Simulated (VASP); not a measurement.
**Nb: single point with PBE**

Crystal: Nb.

```xyz
5
Lattice="5.5431 -0.3611 -0.8306 -1.6783 4.3016 -0.2666 0.6160 -1.9738 4.0418" Properties=species:S:1:pos:R:3 pbc="T T T"
Nb    4.3822   -1.1815    3.0961
Nb    0.9992    2.2630    0.0898
Nb   -0.0742    2.0105    2.6269
Nb    2.6920    0.5399    1.5945
Nb    3.7796    3.3715    0.2932
```

The cell was generated, and may not be a known phase.

| Quantity | Value |
| --- | --- |
| Program | VASP 6.6.1 |
| Task | single point |
| Functional | PBE |
| Potentials or basis | VASP PAW PBE potentials, release 64 (Nb_sv) |
| Cutoff | 520 eV |
| k mesh | 4 × 4 × 4 |
| Occupations | gaussian, width 0.1 eV |
| Spin | no spin polarisation |
| Dipole correction | no |
| Further INCAR settings | ALGO = Fast; EDIFF = 1e-06; NBANDS = 40 |

```yaml
Pressure: -0.4 GPa
Largest_force: 0.016 eV/Å
Band_gap_on_the_k_mesh: zero (an odd number of electrons rules out a gap without spin polarisation)
```

Forces on the atoms (eV/Å):
```
Nb  -0.002 -0.005  0.012
Nb   0.016 -0.004  0.000
Nb   0.002  0.002  0.006
Nb  -0.005  0.006 -0.010
Nb  -0.011  0.001 -0.009
```

Stress tensor (GPa, compression positive):
```
-0.45 -0.01 -0.26
-0.01 -0.56 -0.18
-0.26 -0.18 -0.28
```

Levels at points of the mesh, in eV from the Fermi level:
```tsv
k point	band 28	band 29	band 30	band 31	band 32	band 33	band 34	band 35	band 36	band 37
(0.00, 0.00, 0.00)	-1.38	-1.38	-1.19	-1.19	-0.32	-0.31	-0.24	0.04	1.03	3.33
(0.50, 0.00, 0.00)	-0.96	-0.95	-0.95	-0.77	-0.77	-0.48	-0.48	3.20	3.25	3.41
(0.00, 0.50, 0.00)	-1.53	-1.33	-1.32	-1.10	-1.09	0.32	0.33	1.95	1.95	2.70
(0.50, 0.50, 0.00)	-1.31	-0.78	-0.77	-0.50	-0.49	0.15	0.15	0.98	0.98	1.73
(0.00, 0.00, 0.50)	-1.38	-0.80	-0.80	-0.55	-0.54	0.30	0.30	0.94	0.94	2.18
(0.50, 0.00, 0.50)	-1.79	-1.31	-1.31	-0.99	-0.98	0.36	0.36	2.00	2.00	2.39
(0.00, 0.50, 0.50)	-1.33	-0.78	-0.77	-0.51	-0.50	0.16	0.17	0.97	0.98	1.80
(0.50, 0.50, 0.50)	-1.55	-1.31	-1.31	-1.08	-1.08	0.32	0.33	1.95	1.95	2.63
```

Run time: 3.9 min on 1 thread of Intel(R) Xeon(R) Platinum 8488C (Sapphire Rapids), on a shared host, peak memory 0.27 GiB.

Caveat: the k points lie up to 0.41 Å⁻¹ apart, too coarse for converged energies and pressures of a metal.
